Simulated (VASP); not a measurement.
# SiC (F-43m) in VASP: single point with LDA

Aim: the single point of SiC with LDA.

All numbers are computed with VASP 6.6.1; they aren't measurements. Logs are shortened: lines on timing, memory, paths and dates and some standing lists are left out, and cuts for length are marked.

## Step 1: The cell of the first run

The structure is cubic, space group F-43m (No. 216). The conventional cell has a = 4.329 Å, b = 4.329 Å, c = 4.329 Å, α = 90.00°, β = 90.00°, γ = 90.00°. Si (site symmetry -43m) has 4 C at 1.87 Å within 2.5 Å. C (site symmetry -43m) has 4 Si at 1.87 Å within 2.5 Å.

## Step 2: Single point, LDA

INCAR

```
SYSTEM = SiC
PREC = Accurate ; ENCUT = 600
EDIFF = 1E-6 ; ISMEAR = 0
SIGMA = 0.02 ; LREAL = .False.
LASPH = .True. ; NELM = 120
ALGO = Normal ; ISIF = 2
LWAVE = .False. ; LCHARG = .False.
NBANDS = 16 ; GGA_COMPAT = .False.
```

KPOINTS

```
Automatic mesh
0
Gamma
  10 6 10
  0 0 0
```

POSCAR

```
SiC
1.0
    3.0611126101      0.0000000000      0.0000000000
    0.0000000000      4.3290669213      0.0000000000
    0.0000000000      0.0000000000      3.0611126101
Si C
2 2
Direct
    0.0000000000      0.0000000000      0.0000000000
    0.5000000000      0.5000000000      0.5000023000
    0.5000000000      0.2500000000      0.0000000000
    1.0000000000      0.7500000000      0.5000023000
```

Potentials or basis: VASP PAW LDA potentials, release 64 (Si, C).

On the command line:

```sh
$ cat potpaw_LDA.64/Si/POTCAR potpaw_LDA.64/C/POTCAR > POTCAR
$ mpirun -np 1 vasp_std > vasp.out
```

OUTCAR:

```text
SYSTEM = SiC
   PREC = Accurate
   ENCUT = 600
   EDIFF = 1E-6
   ISMEAR = 0
   LREAL = .False.
   LASPH = .True.
   NELM = 120
   ISIF = 2

 ion  position               nearest neighbor table
   1  0.000  0.000  0.000-   4 1.87   3 1.87   3 1.87   4 1.87   2 3.06   2 3.06   2 3.06   2 3.06
                             2 3.06   2 3.06   2 3.06   2 3.06
   2  0.500  0.500  0.500-   3 1.87   4 1.87   4 1.87   3 1.87   1 3.06   1 3.06   1 3.06   1 3.06
                             1 3.06   1 3.06   1 3.06   1 3.06
   3  0.500  0.250  0.000-   2 1.87   1 1.87   1 1.87   2 1.87
   4  0.000  0.750  0.500-   1 1.87   2 1.87   2 1.87   1 1.87

  LATTYP: Found a simple tetragonal cell.
 ALAT       =     3.0611126101
 C/A-ratio  =     1.4142135467

  Lattice vectors:

 A1 = (  -3.0611126101,   0.0000000000,   0.0000000000)
 A2 = (   0.0000000000,   0.0000000000,   3.0611126101)
 A3 = (   0.0000000000,   4.3290669213,   0.0000000000)

Analysis of symmetry for initial positions (statically):
=====================================================================
 Subroutine PRICEL returns following result:

  LATTYP: Found a face centered cubic cell.
 ALAT       =     4.3290619668

  Lattice vectors:

 A1 = (  -1.5305563051,   2.1645334607,   1.5305492645)
 A2 = (  -0.0000000000,   0.0000000000,   3.0611126101)
 A3 = (   1.5305563050,   2.1645334606,   1.5305633456)

   2 primitive cells build up your supercell.

 Routine SETGRP: Setting up the symmetry group for a
 simple tetragonal supercell.

 Subroutine GETGRP returns: Found  8 space group operations
 (whereof  8 operations were pure point group operations)
 out of a pool of 16 trial point group operations.

The static configuration has the point symmetry D_2d.

Analysis of symmetry for dynamics (positions and initial velocities):
=====================================================================
 Subroutine PRICEL returns following result:

  LATTYP: Found a face centered cubic cell.
 ALAT       =     4.3290619668

  Lattice vectors:

 A1 = (  -1.5305563051,   2.1645334607,   1.5305492645)
 A2 = (  -0.0000000000,   0.0000000000,   3.0611126101)
 A3 = (   1.5305563050,   2.1645334606,   1.5305633456)

   2 primitive cells build up your supercell.

 Routine SETGRP: Setting up the symmetry group for a
 simple tetragonal supercell.

 Subroutine GETGRP returns: Found  8 space group operations
 (whereof  8 operations were pure point group operations)
 out of a pool of 16 trial point group operations.

The dynamic configuration has the point symmetry D_2d.

 Subroutine INISYM returns: Found  8 space group operations
 (whereof  8 operations are pure point group operations),
 and found     2 'primitive' translations

----------------------------------------------------------------------------------------

                                     Primitive cell

  volume of cell :      20.2826

  direct lattice vectors                    reciprocal lattice vectors
    -1.530556305  2.164533461  1.530549264    -0.326678606  0.230996660 -0.000000000
    -0.000000000  0.000000000  3.061112610    -0.000001503 -0.230996660  0.326678606
     1.530556305  2.164533461  1.530563346     0.326678606  0.230996660  0.000000000

  length of vectors
     3.061109073  3.061112610  3.061116113     0.400097949  0.400097949  0.400097949

  position of ions in fractional coordinates (direct lattice)
     0.000000000  0.000000000  0.000000000
     0.750000000  0.750002300  0.750000000

  ion indices of the primitive-cell ions
   primitive index   ion index
                 1           1
                 2           4

----------------------------------------------------------------------------------------

 KPOINTS: Automatic mesh

Automatic generation of k-mesh.
 Grid dimensions read from file:
 generate k-points for:   10    6   10

 Generating k-lattice:

  Cartesian coordinates                     Fractional coordinates (reciprocal lattice)
     0.032667861  0.000000000  0.000000000     0.100000000  0.000000000  0.000000000
     0.000000000  0.038499443  0.000000000     0.000000000  0.166666667  0.000000000
     0.000000000  0.000000000  0.032667861     0.000000000  0.000000000  0.100000000

  Length of vectors
     0.032667861  0.038499443  0.032667861

  Shift w.r.t. Gamma in fractional coordinates (k-lattice)
     0.000000000  0.000000000  0.000000000

 Subroutine IBZKPT returns following result:
 ===========================================

 Found     84 irreducible k-points:

 Following reciprocal coordinates:
            Coordinates               Weight
  0.000000  0.000000  0.000000      1.000000
  0.100000  0.000000  0.000000      4.000000
  0.200000  0.000000  0.000000      4.000000
  0.300000  0.000000  0.000000      4.000000
  0.400000  0.000000  0.000000      4.000000
  0.500000  0.000000  0.000000      2.000000
[... 16 lines left out ...]
  0.400000  0.500000  0.000000      4.000000
  0.500000  0.500000  0.000000      2.000000
 [... further k-points ...]
   k-points           NKPTS =     84   k-points in BZ     NKDIM =     84   number of bands    NBANDS=     16
   number of dos      NEDOS =    301   number of ions     NIONS =      4
   total plane-waves  NPLWV =  20736
   dimension x,y,z NGX =    24 NGY =   36 NGZ =   24
   dimension x,y,z NGXF=    48 NGYF=   72 NGZF=   48
   ions per type =               2   2
   NGX,Y,Z   is equivalent  to a cutoff of  13.03, 13.82, 13.03 a.u.
   NGXF,Y,Z  is equivalent  to a cutoff of  26.07, 27.65, 26.07 a.u.
 SYSTEM =  SiC
   PREC   = accura    normal or accurate (medium, high low for compatibility)
   ISTART =      0    job   : 0-new  1-cont  2-samecut
   ICHARG =      2    charge: 1-file 2-atom 10-const
   ISPIN  =      1    spin polarized calculation?
   LNONCOLLINEAR =      F non collinear calculations
   LSORBIT =      F    spin-orbit coupling
   LASPH  =      T    aspherical Exc in radial PAW
   ENCUT  =  600.0 eV  44.10 Ry    6.64 a.u.   6.11  8.65  6.11*2*pi/ulx,y,z
   NELM   =    120;   NELMIN=  2; NELMDL= -5     # of ELM steps
   EDIFF  = 0.1E-05   stopping-criterion for ELM
   LREAL  =      F    real-space projection
   EDIFFG = 0.1E-04   stopping-criterion for IOM
   NSW    =      0    number of steps for IOM
   IBRION =     -1    ionic relax: 0-MD 1-quasi-New 2-CG
   NFREE  =      0    steps in history (QN), initial steepest desc. (CG)
   ISIF   =      2    stress and relaxation
   ISYM   =      2    0-nonsym 1-usesym 2-fastsym
   POTIM  = 0.5000    time-step for ionic-motion
   TEBEG  =    0.0;   TEEND  =   0.0 temperature during run
   PSTRESS=    0.0 pullay stress
   NELECT =      16.0000    total number of electrons
   NUPDOWN=      -1.0000    fix difference up-down
   EMIN   =  10.00;   EMAX   =-10.00  energy-range for DOS
   EFERMI =   0.00;   METHOD = LEGACY
   ISMEAR =     0;   SIGMA  =   0.02  broadening in eV -4-tet -1-fermi 0-gaus
   EFERMI_NEDOS =   21; number of points for ismear=-14 and -15
   IALGO  =     38    algorithm
   IMIX   =      4    mixing-type and parameters
     AMIX     =   0.40;   BMIX     =  1.00
     AMIX_MAG =   1.60;   BMIX_MAG =  1.00
  volume/ion in A,a.u.               =      10.14        68.44
  Fermi-wavevector in a.u.,A,eV,Ry     =   1.200597  2.268799 19.611883  1.441433
  Thomas-Fermi vector in A             =   2.336428
   LORBIT       =      0    0 simple, 1 ext, 2 COOP (PROOUT), +10 PAW based schemes
   GGA     = CA    functional components
   LHFCALC =     F    Hartree Fock is set to
   AEXX    =    0.0000 exact exchange contribution
   IVDW    =     0    specifies the selected vdW correction
   LEPSILON=     F    determine dielectric tensor
   LRPA    =     F    only Hartree local field effects (RPA)
 non-spin polarized calculation
 Gauss-broadening in eV      SIGMA  =   0.02
  energy-cutoff  :      600.00
  volume of cell :       40.57
 maximum number of plane-waves:      1400
   NGX = 13   NGY = 17   NGZ = 13

 number of electron      15.9999999 magnetization

 Free energy of the ion-electron system (eV)
  ---------------------------------------------------
  ext. energy  EPLUGINS =         0.00000000
  ---------------------------------------------------
  free energy    TOTEN  =       -33.28946150 eV

  energy without entropy =      -33.28946150  energy(sigma->0) =      -33.28946150

 E-fermi :   8.4187     XC(G=0): -11.6417

 val. band max:        8.2905765786   @ k =   0.0000   0.0000   0.0000
 cond. band min:       9.5776571105   @ k =   0.0000   0.0000   0.0000
 fundamental gap:      1.2870805320
 Fermi energy:         8.4186850770

 k-point     1 :       0.0000    0.0000    0.0000
  band No.  band energies     occupation
      1      -7.1824      2.00000
      2      -1.9858      2.00000
      3       0.4141      2.00000
      4       5.0583      2.00000
      5       5.0583      2.00000
      6       8.2906      2.00000
[... 8 lines left out ...]
     15      22.3486      0.00000
     16      22.3488      0.00000

 k-point     2 :       0.1000    0.0000    0.0000
  band No.  band energies     occupation
      1      -7.0496      2.00000
      2      -1.9462      2.00000
      3       0.5211      2.00000
      4       4.3067      2.00000
      5       5.1580      2.00000
      6       7.6858      2.00000
[... 8 lines left out ...]
     15      21.8932      0.00000
     16      22.0226      0.00000

 k-point     3 :       0.2000    0.0000    0.0000
  band No.  band energies     occupation
      1      -6.6540      2.00000
      2      -1.9094      2.00000
      3       0.8038      2.00000
      4       3.0498      2.00000
      5       5.4494      2.00000
      6       6.3570      2.00000
[... 8 lines left out ...]
     15      20.4234      0.00000
     16      20.8095      0.00000
[... 362 lines left out ...]
 k-point    23 :       0.4000    0.5000    0.0000
  band No.  band energies     occupation
      1      -3.8500      2.00000
      2      -3.8500      2.00000
      3       0.2049      2.00000
      4       0.2049      2.00000
      5       7.1178      2.00000
      6       7.1178      2.00000
[... 8 lines left out ...]
     15      18.5520      0.00000
     16      18.5520      0.00000

 k-point    24 :       0.5000    0.5000    0.0000
  band No.  band energies     occupation
      1      -3.4881      2.00000
      2      -3.4881      2.00000
      3      -0.3759      2.00000
      4      -0.3759      2.00000
      5       7.2314      2.00000
      6       7.2314      2.00000
[... 8 lines left out ...]
     15      18.3201      0.00000
     16      18.3201      0.00000

 [... further k-points ...]

------------------------ aborting loop because EDIFF is reached ----------------------------------------

  FORCE on cell =-STRESS in cart. coord.  units (eV):
  Direction    XX          YY          ZZ          XY          YZ          ZX
  --------------------------------------------------------------------------------------
  -------------------------------------------------------------------------------------
  Total        0.0540750      0.0529838      0.0540750      0.0000000     -0.0000000      0.0000000
  in kB        2.1357679      2.0926720      2.1357679      0.0000000     -0.0000000      0.0000000
  external PRESSURE =       2.1214026 kB  Pullay stress =       0.0000000 kB

 VOLUME and BASIS-vectors are now :
 -----------------------------------------------------------------------------
  energy-cutoff  :      600.00
  volume of cell :       40.57
      direct lattice vectors                 reciprocal lattice vectors
     3.061112610  0.000000000  0.000000000     0.326678606  0.000000000  0.000000000
     0.000000000  4.329066921  0.000000000     0.000000000  0.230996660  0.000000000
     0.000000000  0.000000000  3.061112610     0.000000000  0.000000000  0.326678606

 POSITION                                       TOTAL-FORCE (eV/Angst)
 -----------------------------------------------------------------------------------
      0.00000      0.00000      0.00000         0.000000      0.000000      0.000000
      1.53056      2.16453      1.53056         0.000000      0.000000      0.000000
      1.53056      1.08227      0.00000         0.000000     -0.000000     -0.000000
      0.00000      3.24680      1.53056         0.000000     -0.000000     -0.000000
 -----------------------------------------------------------------------------------
    total drift:                                0.000000      0.000000     -0.002214

  FREE ENERGIE OF THE ION-ELECTRON SYSTEM (eV)
  ---------------------------------------------------
  free  energy   TOTEN  =       -33.2894615015 eV

  energy  without entropy=      -33.2894615015  energy(sigma->0) =      -33.28946150
```

Wall time 36 s (1 thread of Intel Xeon 8481C, shared host); peak memory 0.17 GiB.

What came out:

| Property | Result |
| --- | --- |
| Free energy | -33.2895 eV |
| Pressure | 0.2 GPa |
| Band gap on the k mesh | 1.29 eV |
